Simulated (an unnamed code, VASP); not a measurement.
**Si: VASP beside the unnamed code**

Contents of INCAR:

```
SYSTEM = Si
PREC = Accurate
ENCUT = 520
EDIFF = 1E-6
ISMEAR = 0
SIGMA = 0.03
LREAL = .False.
LASPH = .True.
NELM = 60
ALGO = Normal
ISIF = 2
LWAVE = .False.
LCHARG = .False.
NBANDS = 16
```

KPOINTS

```
regular mesh
0
Gamma
  12 12 6
  0 0 0
```

The input POSCAR:

```
Si
1.0
    4.0291929185      0.0000000000      0.0000000000
   -2.0145964593      3.4893834241      0.0000000000
    0.0000000000      0.0000000000      5.5985635602
Si
4
Direct
    0.3333333333      0.6666666667      0.0534951140
    0.6666666667      0.3333333333      0.5534951140
    0.3333333333      0.6666666667      0.4465048860
    0.6666666667      0.3333333333      0.9465048860
```

Input for the unnamed code:

```yaml
crystal:
  lattice:
    - [4.0291929185, 0.0, 0.0]
    - [-2.0145964593, 3.4893834241, 0.0]
    - [0.0, 0.0, 5.5985635602]
  atoms:
    - { symbol: Si, position: [0.3333333333, 0.6666666667, 0.053495114] }
    - { symbol: Si, position: [0.6666666667, 0.3333333333, 0.553495114] }
    - { symbol: Si, position: [0.3333333333, 0.6666666667, 0.446504886] }
    - { symbol: Si, position: [0.6666666667, 0.3333333333, 0.946504886] }
basis:
  ecutwfc: 420
kpoints:
  mp_grid: { grid: [12, 12, 6] }
hamiltonian:
  xc: lda
  pseudopotentials: { kind: paw, paw: { folder: soft_1 } }
scf:
  occupations: { method: gaussian, width: 0.03 }
output:
  forces: true
  stress: true
  eigenvalues: true
```

Alike in both runs: task single point; functional LDA; k mesh 12 × 12 × 6; occupations gaussian, width 0.03 eV; no spin polarisation.

|  | VASP | unnamed code |
| --- | --- | --- |
| version | VASP 6.6.1 | unnamed code |
| potentials or method | VASP PAW LDA potentials, release 64 (Si), cutoff 520 eV | scalar-relativistic, plane waves, PAW |
| valence electrons in the cell | 16 | 16 |

```tsv
	VASP	unnamed code	unnamed code less VASP
gap on the k mesh at the Fermi level (eV)	none	none	-
pressure (GPa)	1.7	1.7	-0.06
traceless stress, the component that is largest in VASP (GPa)	23.21	23.12	-0.088
rms of the force components (eV/Å)	0.623	0.621	-0.0020
```

LDA's correlation is that of Perdew and Zunger in VASP and of Perdew and Wang (1992) in the unnamed code. Atom by atom the forces differ by 0.002 eV/Å (rms over components). A gap of «none» marks a metal or a gap that the smearing closes.

Time and hardware:

- unnamed code: 3.7 s of wall time on 2 threads of an Arm Neoverse N1, started by `dft run input.yaml --threads 2 --pin off --max-ram 4096MiB --backend cpu --events-out ev --progress --plain --runs-dir out`.

Each time is that of a single run on a host shared with other jobs, which can slow it. A run may also have computed things that aren't shown. The unnamed code was a development build. These times show the scale of the cost.
